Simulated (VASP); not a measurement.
# Co (P6_3/mmc) in VASP: a series of runs

The runs below take Co through single point, relaxation of shape and atoms at fixed volume, with PBE.

Program: VASP 6.6.1. These are calculated values, not measurements. Logs are shortened: lines on timing, memory, paths and dates and some standing lists are left out, and cuts for length are marked.

### Step 1. The cell of the first run

The structure is hexagonal, space group P6_3/mmc (No. 194). Conventional cell: a = 2.470 Å, b = 2.470 Å, c = 3.985 Å, α = 90.00°, β = 90.00°, γ = 120.00°. Within 3.2 Å of Co (site symmetry -6m2) lie 12 Co at 2.45 to 2.47 Å.

### Step 2. Single point, PBE (10.53 Å³/atom)

INCAR

```
ALGO     = Normal         # electronic algorithm
EDIFF    = 1E-6           # SCF threshold, eV
ENCUT    = 520            # plane-wave cutoff, eV
GGA      = PE             # functional
ISIF     = 2              # what is computed and relaxed
ISMEAR   = 0              # smearing method
LASPH    = T              # aspherical terms in the spheres
LCHARG   = T              # write CHGCAR
LELF     = T              # ELF
LREAL    = F              # projectors in reciprocal space
LVHAR    = T            
LWAVE    = F              # write WAVECAR
NBANDS   = 16             # bands
NELM     = 60             # most SCF steps
PREC     = Accurate       # precision mode
SIGMA    = 0.05           # smearing width, eV
```

KPOINTS

```
k-points
0
Gamma
  20 20 12
```

POSCAR

```
Co
1.0
    2.4702251886      0.0000000000      0.0000000000
   -1.2351125943      2.1392777664      0.0000000000
    0.0000000000      0.0000000000      3.9850818792
Co
2
Direct
    0.3333333333      0.6666666667      0.2500000000
    0.6666666667      0.3333333333      0.7500000000
```

Potentials or basis: VASP PAW PBE potentials, release 64 (Co).

Run with:

```bash
cat potpaw_PBE.64/Co/POTCAR > POTCAR
mpirun -np 1 vasp_std > vasp.out
```

OUTCAR:

```text
EDIFF = 1E-6
   ENCUT = 520
   GGA = PE
   ISIF = 2
   ISMEAR = 0
   LASPH = T
   LREAL = F
   NELM = 60
   PREC = Accurate

 ion  position               nearest neighbor table
   1  0.333  0.667  0.250-   2 2.45   2 2.45   2 2.45   2 2.45   2 2.45   2 2.45
   2  0.667  0.333  0.750-   1 2.45   1 2.45   1 2.45   1 2.45   1 2.45   1 2.45

  LATTYP: Found a hexagonal cell.
 ALAT       =     2.4702251886
 C/A-ratio  =     1.6132463945

  Lattice vectors:

 A1 = (   2.4702251886,   0.0000000000,   0.0000000000)
 A2 = (  -1.2351125943,   2.1392777664,   0.0000000000)
 A3 = (   0.0000000000,   0.0000000000,   3.9850818792)

Analysis of symmetry for initial positions (statically):
=====================================================================
 Subroutine PRICEL returns:
 Original cell was already a primitive cell.

 Routine SETGRP: Setting up the symmetry group for a
 hexagonal supercell.

 Subroutine GETGRP returns: Found 24 space group operations
 (whereof 12 operations were pure point group operations)
 out of a pool of 24 trial point group operations.

The static configuration has the point symmetry D_3d.
 The point group associated with its full space group is D_6h.

Analysis of symmetry for dynamics (positions and initial velocities):
=====================================================================
 Subroutine PRICEL returns:
 Original cell was already a primitive cell.

 Routine SETGRP: Setting up the symmetry group for a
 hexagonal supercell.

 Subroutine GETGRP returns: Found 24 space group operations
 (whereof 12 operations were pure point group operations)
 out of a pool of 24 trial point group operations.

The dynamic configuration has the point symmetry D_3d.
 The point group associated with its full space group is D_6h.

 Subroutine INISYM returns: Found 24 space group operations
 (whereof 12 operations are pure point group operations),
 and found     1 'primitive' translations

----------------------------------------------------------------------------------------

                                     Primitive cell

  volume of cell :      21.0592

  direct lattice vectors                    reciprocal lattice vectors
     2.470225189  0.000000000  0.000000000     0.404821392  0.233723740  0.000000000
    -1.235112594  2.139277766  0.000000000     0.000000000  0.467447480  0.000000000
     0.000000000  0.000000000  3.985081879     0.000000000  0.000000000  0.250935873

  length of vectors
     2.470225189  2.470225189  3.985081879     0.467447480  0.467447480  0.250935873

  position of ions in fractional coordinates (direct lattice)
     0.333333333  0.666666667  0.250000000
     0.666666667  0.333333333  0.750000000

  ion indices of the primitive-cell ions
   primitive index   ion index
                 1           1
                 2           2

----------------------------------------------------------------------------------------

 KPOINTS: k-points

Automatic generation of k-mesh.
 Grid dimensions read from file:
 generate k-points for:   20   20   12

 Generating k-lattice:

  Cartesian coordinates                     Fractional coordinates (reciprocal lattice)
     0.020241070  0.011686187  0.000000000     0.050000000 -0.000000000  0.000000000
     0.000000000  0.023372374  0.000000000     0.000000000  0.050000000  0.000000000
     0.000000000  0.000000000  0.020911323     0.000000000  0.000000000  0.083333333

  Length of vectors
     0.023372374  0.023372374  0.020911323

  Shift w.r.t. Gamma in fractional coordinates (k-lattice)
     0.000000000  0.000000000  0.000000000

 Subroutine IBZKPT returns following result:
 ===========================================

 Found    308 irreducible k-points:

 Following reciprocal coordinates:
            Coordinates               Weight
  0.000000  0.000000  0.000000      1.000000
  0.050000 -0.000000  0.000000      6.000000
  0.100000 -0.000000  0.000000      6.000000
  0.150000 -0.000000  0.000000      6.000000
  0.200000 -0.000000  0.000000      6.000000
  0.250000  0.000000  0.000000      6.000000
[... 16 lines left out ...]
  0.200000  0.100000  0.000000     12.000000
  0.250000  0.100000  0.000000     12.000000
 [... further k-points ...]
   k-points           NKPTS =    308   k-points in BZ     NKDIM =    308   number of bands    NBANDS=     16
   number of dos      NEDOS =    301   number of ions     NIONS =      2
   total plane-waves  NPLWV =   9720
   dimension x,y,z NGX =    18 NGY =   18 NGZ =   30
   dimension x,y,z NGXF=    36 NGYF=   36 NGZF=   60
   ions per type =               2
   NGX,Y,Z   is equivalent  to a cutoff of  12.11, 12.11, 12.52 a.u.
   NGXF,Y,Z  is equivalent  to a cutoff of  24.23, 24.23, 25.03 a.u.
 SYSTEM =  unknown system
   PREC   = accura    normal or accurate (medium, high low for compatibility)
   ISTART =      0    job   : 0-new  1-cont  2-samecut
   ICHARG =      2    charge: 1-file 2-atom 10-const
   ISPIN  =      1    spin polarized calculation?
   LNONCOLLINEAR =      F non collinear calculations
   LSORBIT =      F    spin-orbit coupling
   LASPH  =      T    aspherical Exc in radial PAW
   ENCUT  =  520.0 eV  38.22 Ry    6.18 a.u.   4.59  4.59  7.41*2*pi/ulx,y,z
   NELM   =     60;   NELMIN=  2; NELMDL= -5     # of ELM steps
   EDIFF  = 0.1E-05   stopping-criterion for ELM
   LREAL  =      F    real-space projection
   EDIFFG = 0.1E-04   stopping-criterion for IOM
   NSW    =      0    number of steps for IOM
   IBRION =     -1    ionic relax: 0-MD 1-quasi-New 2-CG
   NFREE  =      0    steps in history (QN), initial steepest desc. (CG)
   ISIF   =      2    stress and relaxation
   ISYM   =      2    0-nonsym 1-usesym 2-fastsym
   POTIM  = 0.5000    time-step for ionic-motion
   TEBEG  =    0.0;   TEEND  =   0.0 temperature during run
   PSTRESS=    0.0 pullay stress
   NELECT =      18.0000    total number of electrons
   NUPDOWN=      -1.0000    fix difference up-down
   EMIN   =  10.00;   EMAX   =-10.00  energy-range for DOS
   EFERMI =   0.00;   METHOD = LEGACY
   ISMEAR =     0;   SIGMA  =   0.05  broadening in eV -4-tet -1-fermi 0-gaus
   EFERMI_NEDOS =   21; number of points for ismear=-14 and -15
   IALGO  =     38    algorithm
   IMIX   =      4    mixing-type and parameters
     AMIX     =   0.40;   BMIX     =  1.00
     AMIX_MAG =   1.60;   BMIX_MAG =  1.00
  volume/ion in A,a.u.               =      10.53        71.06
  Fermi-wavevector in a.u.,A,eV,Ry     =   1.553646  2.935965 32.841950  2.413815
  Thomas-Fermi vector in A             =   2.657847
   LORBIT       =      0    0 simple, 1 ext, 2 COOP (PROOUT), +10 PAW based schemes
   GGA     = PE    functional components
   LHFCALC =     F    Hartree Fock is set to
   AEXX    =    0.0000 exact exchange contribution
   IVDW    =     0    specifies the selected vdW correction
   LEPSILON=     F    determine dielectric tensor
   LRPA    =     F    only Hartree local field effects (RPA)
 non-spin polarized calculation
 Gauss-broadening in eV      SIGMA  =   0.05
  energy-cutoff  :      520.00
  volume of cell :       21.06
 maximum number of plane-waves:       580
   NGX =  9   NGY =  9   NGZ = 15

 number of electron      17.9999983 magnetization

 Free energy of the ion-electron system (eV)
  ---------------------------------------------------
  ext. energy  EPLUGINS =         0.00000000
  ---------------------------------------------------
  free energy    TOTEN  =       -13.63347910 eV

  energy without entropy =      -13.62672326  energy(sigma->0) =      -13.63010118

 E-fermi :  10.6176     XC(G=0): -13.5986

 val. band max:       10.6175700429   @ k =   0.4000   0.2000   0.2500
 cond. band min:      10.6179747044   @ k =   0.3000   0.1000   0.1667
 fundamental gap:      0.0004046615
 Fermi energy:        10.6175896728

 k-point     1 :       0.0000    0.0000    0.0000
  band No.  band energies     occupation
      1       1.5904      2.00000
      2       5.8348      2.00000
      3       8.7414      2.00000
      4       8.7752      2.00000
      5       8.7752      2.00000
      6       9.1289      2.00000
[... 8 lines left out ...]
     15      35.8735      0.00000
     16      35.9837      0.00000

 k-point     2 :       0.0500   -0.0000    0.0000
  band No.  band energies     occupation
      1       1.6804      2.00000
      2       5.8929      2.00000
      3       8.6144      2.00000
      4       8.8199      2.00000
      5       8.8871      2.00000
      6       9.1048      2.00000
[... 8 lines left out ...]
     15      34.2348      0.00000
     16      34.7149      0.00000

 k-point     3 :       0.1000   -0.0000    0.0000
  band No.  band energies     occupation
      1       1.9474      2.00000
      2       6.0580      2.00000
      3       8.4434      2.00000
      4       8.9512      2.00000
      5       8.9847      2.00000
      6       9.0754      2.00000
[... 8 lines left out ...]
     15      33.1757      0.00000
     16      33.2713      0.00000

 k-point     4 :       0.1500   -0.0000    0.0000
  band No.  band energies     occupation
      1       2.3814      2.00000
      2       6.2999      2.00000
      3       8.2501      2.00000
      4       8.5363      2.00000
      5       8.9077      2.00000
      6       9.1610      2.00000
[... 8 lines left out ...]
     15      31.7021      0.00000
     16      32.7242      0.00000

 k-point     5 :       0.2000   -0.0000    0.0000
  band No.  band energies     occupation
      1       2.9636      2.00000
      2       6.5579      2.00000
      3       8.0304      2.00000
      4       8.0676      2.00000
      5       8.8059      2.00000
      6       9.1267      2.00000
[... 8 lines left out ...]
     15      30.3342      0.00000
     16      32.1759      0.00000

 k-point     6 :       0.2500    0.0000    0.0000
  band No.  band energies     occupation
      1       3.6616      2.00000
      2       6.7350      2.00000
      3       7.5999      2.00000
      4       7.9512      2.00000
      5       8.7502      2.00000
      6       8.9860      2.00000
[... 8 lines left out ...]
     15      29.0950      0.00000
     16      31.1092      0.00000
[... 267 lines left out ...]
 k-point    21 :       0.1000    0.1000    0.0000
  band No.  band energies     occupation
      1       2.6363      2.00000
      2       6.4362      2.00000
      3       8.1287      2.00000
      4       8.3186      2.00000
      5       8.8948      2.00000
      6       9.0781      2.00000
[... 8 lines left out ...]
     15      28.7750      0.00000
     16      34.8085      0.00000

 k-point    22 :       0.1500    0.1000    0.0000
  band No.  band energies     occupation
      1       3.2089      2.00000
      2       6.6858      2.00000
      3       7.9021      2.00000
      4       7.9305      2.00000
      5       8.8159      2.00000
      6       8.9188      2.00000
[... 8 lines left out ...]
     15      27.4530      0.00000
     16      33.0607      0.00000

 k-point    23 :       0.2000    0.1000    0.0000
  band No.  band energies     occupation
      1       3.8958      2.00000
      2       6.8709      2.00000
      3       7.5322      2.00000
      4       7.7795      2.00000
      5       8.7760      2.00000
      6       8.7785      2.00000
[... 8 lines left out ...]
     15      26.4608      0.00000
     16      31.2095      0.00000

 k-point    24 :       0.2500    0.1000    0.0000
  band No.  band energies     occupation
      1       4.6428      2.00000
      2       6.8973      2.00000
      3       7.2235      2.00000
      4       7.7421      2.00000
      5       8.6650      2.00000
      6       8.8172      2.00000
[... 8 lines left out ...]
     15      25.5905      0.00000
     16      29.3988      0.00000

 [... further k-points ...]

------------------------ aborting loop because EDIFF is reached ----------------------------------------

  FORCE on cell =-STRESS in cart. coord.  units (eV):
  Direction    XX          YY          ZZ          XY          YZ          ZX
  --------------------------------------------------------------------------------------
  -------------------------------------------------------------------------------------
  Total       -0.7063038     -0.7063038     -0.7282118      0.0000000      0.0000000     -0.0000000
  in kB      -53.7354849    -53.7354849    -55.4022398      0.0000000      0.0000000     -0.0000000
  external PRESSURE =     -54.2910699 kB  Pullay stress =       0.0000000 kB

 VOLUME and BASIS-vectors are now :
 -----------------------------------------------------------------------------
  energy-cutoff  :      520.00
  volume of cell :       21.06
      direct lattice vectors                 reciprocal lattice vectors
     2.470225189  0.000000000  0.000000000     0.404821392  0.233723740  0.000000000
    -1.235112594  2.139277766  0.000000000     0.000000000  0.467447480  0.000000000
     0.000000000  0.000000000  3.985081879     0.000000000  0.000000000  0.250935873

 POSITION                                       TOTAL-FORCE (eV/Angst)
 -----------------------------------------------------------------------------------
     -0.00000      1.42619      0.99627        -0.000000      0.000000      0.000000
      1.23511      0.71309      2.98881         0.000000      0.000000      0.000000
 -----------------------------------------------------------------------------------
    total drift:                               -0.000000     -0.000000     -0.000000

  FREE ENERGIE OF THE ION-ELECTRON SYSTEM (eV)
  ---------------------------------------------------
  free  energy   TOTEN  =       -13.6334791007 eV

  energy  without entropy=      -13.6267232601  energy(sigma->0) =      -13.63010118
```

Wall time 2.4 min (1 thread of Intel Xeon 8259CL, shared host); peak memory 0.2 GiB.

What came out:

```
Free energy            : -13.6335 eV
Pressure               : -5.4 GPa
Band gap on the k mesh : zero (bands 9 and 10 overlap by 1.49 eV)
```

Stress tensor (GPa, compression positive):
```
-5.37  0.00  0.00
 0.00 -5.37  0.00
 0.00  0.00 -5.54
```

Levels at points of the mesh, in eV from the Fermi level:
```csv
k point,band 6,band 7,band 8,band 9,band 10,band 11,band 12,band 13
"(0.00, 0.00, 0.00)",-1.49,-1.49,-1.12,-1.12,-0.04,0.09,0.09,7.14
"(0.50, 0.00, 0.00)",-1.83,-1.45,0.24,0.34,0.40,1.93,3.93,10.17
"(0.00, 0.00, 0.50)",-1.92,-1.92,-1.92,-0.25,-0.25,-0.25,-0.25,15.66
"(0.50, 0.00, 0.50)",-0.99,-0.35,-0.35,0.34,0.34,1.90,1.90,7.97
```

Caveat: the cell stands under tension; the run has no spin polarisation.

### Step 3. Single point, PBE (10.74 Å³/atom)

This run uses another cell than the first one, of 10.74 Å³/atom.

INCAR

```
SYSTEM = Co
PREC     = Accurate       ! precision mode
ENCUT    = 520            ! plane-wave cutoff, eV
EDIFF    = 1E-7           ! SCF threshold, eV
ISMEAR   = 0              ! smearing method
SIGMA    = 0.05           ! smearing width, eV
LREAL    = .False.        ! projectors in reciprocal space
LASPH    = .True.         ! aspherical terms in the spheres
NELM     = 80             ! most SCF steps
ALGO     = Fast           ! electronic algorithm
ISIF     = 2              ! what is computed and relaxed
LWAVE    = .False.        ! write WAVECAR
LCHARG   = .False.        ! write CHGCAR
GGA      = PE             ! functional
NBANDS   = 16             ! bands
```

KPOINTS

```
Automatic mesh
0
Gamma
  20 20 12
  0 0 0
```

POSCAR

```
Co
1.0
    2.4864663265      0.0000000000      0.0000000000
   -1.2432331633      2.1533430044      0.0000000000
    0.0000000000      0.0000000000      4.0103136833
Co
2
Direct
    0.3333333333      0.6666666667      0.2500000000
    0.6666666667      0.3333333333      0.7500000000
```

Potentials or basis: VASP PAW PBE potentials, release 64 (Co).

Run with:

```bash
cat potpaw_PBE.64/Co/POTCAR > POTCAR
mpirun -np 1 vasp_std > vasp.out
```

Run time: 3.5 min. Hardware: 1 thread of Intel Xeon 8259CL, shared host; peak memory 0.2 GiB.

Results (log left out):

| Quantity | Value |
| --- | --- |
| Free energy | -13.6138 eV |
| Pressure | -9.6 GPa |
| Band gap on the k mesh | zero (bands 9 and 10 overlap by 1.45 eV) |

Stress tensor (GPa, compression positive):
```
-9.58  0.00  0.00
 0.00 -9.58  0.00
 0.00  0.00 -9.77
```

Levels at points of the mesh, in eV from the Fermi level:
```tsv
k point	band 6	band 7	band 8	band 9	band 10	band 11	band 12	band 13
(0.00, 0.00, 0.00)	-1.45	-1.45	-1.09	-1.09	-0.01	0.08	0.08	6.99
(0.50, 0.00, 0.00)	-1.78	-1.41	0.23	0.33	0.39	1.89	3.84	10.03
(0.00, 0.00, 0.50)	-1.86	-1.86	-1.86	-0.24	-0.24	-0.24	-0.24	15.45
(0.50, 0.00, 0.50)	-0.96	-0.34	-0.34	0.33	0.33	1.88	1.88	7.81
```

Caveat: the cell stands under tension; the run has no spin polarisation. Spin polarisation is off, so any magnetic state and its effect on volume and gap are missing.

### Step 4. Relaxation of shape and atoms at fixed volume, PBE (9.91 Å³/atom)

This run uses another cell than the first one, of 9.91 Å³/atom.

INCAR

```
PREC = Accurate ; ENCUT = 600
EDIFF = 1E-6 ; ISMEAR = 0
SIGMA = 0.05 ; LREAL = F
LASPH = T ; NELM = 80
ALGO = Normal ; ISIF = 4
LWAVE = F ; LCHARG = F
GGA = PE ; IBRION = 2
NSW = 60 ; EDIFFG = -0.01
```

KPOINTS

```
regular mesh
0
Gamma
  20 20 12
```

POSCAR

```
Co
1.0
    2.4208073705      0.0000000000      0.0000000000
   -1.2104036853      2.0964806805      0.0000000000
    0.0000000000      0.0000000000      3.9053587622
Co
2
Direct
    0.3333333333      0.6666666667      0.2500000000
    0.6666666667      0.3333333333      0.7500000000
```

Run with:

```bash
cat potpaw_PBE.64/Co/POTCAR > POTCAR
mpirun -np 1 vasp_std > vasp.out
```

Run time: 1.8 min. Hardware: 1 thread of Intel Xeon 8259CL, shared host; peak memory 0.21 GiB.

Results (log left out):

```yaml
Free_energy: -13.6179 eV
Pressure_after_relaxing: 10.5 GPa
Band_gap_on_the_k_mesh: zero (bands 9 and 10 overlap by 1.64 eV)
```

Stress tensor (GPa, compression positive):
```
10.43  0.00  0.00
 0.00 10.43  0.00
 0.00  0.00 10.56
```

Final structure:
```
Co
1.0
     2.42081    0.00000    0.00000
    -1.21040    2.09648    0.00000
     0.00000    0.00000    3.90536
Co
2
Direct
  0.33333 0.66667 0.25000
  0.66667 0.33333 0.75000
```

Levels at points of the mesh, in eV from the Fermi level:
```csv
k point,band 5,band 6,band 7,band 8,band 9,band 10,band 11,band 12,band 13
"(0.00, 0.00, 0.00)",-2.02,-1.63,-1.63,-1.23,-1.23,-0.11,0.09,0.09,7.66
"(0.50, 0.00, 0.00)",-2.23,-2.00,-1.59,0.26,0.38,0.44,2.06,4.20,10.63
"(0.00, 0.00, 0.50)",-2.10,-2.10,-2.10,-2.10,-0.27,-0.27,-0.27,-0.27,16.33
"(0.50, 0.00, 0.50)",-1.09,-1.09,-0.40,-0.40,0.37,0.37,1.98,1.98,8.50
```

Caveat: the run has no spin polarisation. Spin polarisation is off, so any magnetic state and its effect on volume and gap are missing.

(Continued in part 2 of 2.)
